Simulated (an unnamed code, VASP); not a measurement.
## Two plane-wave programs on Re

```
Re
1.0
     0.00000    1.95525    1.97500
     1.97500    0.00000    1.97500
     1.97500    1.95525    0.00000
Re
1
Direct
  0.00000 0.00000 0.00000
```

Change from the starting cell: strain -0.0100 x Voigt [0, 1, 0, 0, 0, 0], atoms carried along.

Alike in both runs: task single point; functional PBEsol; k mesh 20 × 20 × 20; occupations gaussian, width 0.15 eV; no spin polarisation.

|  | VASP | unnamed code |
| --- | --- | --- |
| version | VASP 6.6.1 | unnamed code |
| potentials or method | VASP PAW PBE potentials, release 64 (Re) | scalar-relativistic, plane waves, PAW |
| plane-wave cutoff (eV) | 500 | 420 |
| valence electrons in the cell | 7 | 15 |

|  | VASP | unnamed code | unnamed code less VASP |
| --- | --- | --- | --- |
| gap on the k mesh at the Fermi level (eV) | none | none | - |
| pressure (GPa) | -15.8 | -15.4 | +0.38 |
| traceless stress, the component that is largest in VASP (GPa) | 1.80 | 1.81 | +0.012 |

VASP's potentials were made for PBE, not for PBEsol. A gap of «none» marks a metal or a gap that the smearing closes. VASP's potentials hold 7 valence electrons a cell and the unnamed code's 15, so a difference there can come from the potentials and not from the codes.

Neither program's run includes spin-orbit coupling.

Cost of the runs:

- unnamed code: 6.5 s of wall time on 1 thread of an Arm Neoverse V1, started by `dft run input.yaml --threads 1 --pin off --max-ram 2560MiB --backend cpu --events-out ev --progress --plain --runs-dir out`.

Each run was timed once on a shared host, so it is rough. A run may also have computed things that aren't shown. The unnamed code was a development build.
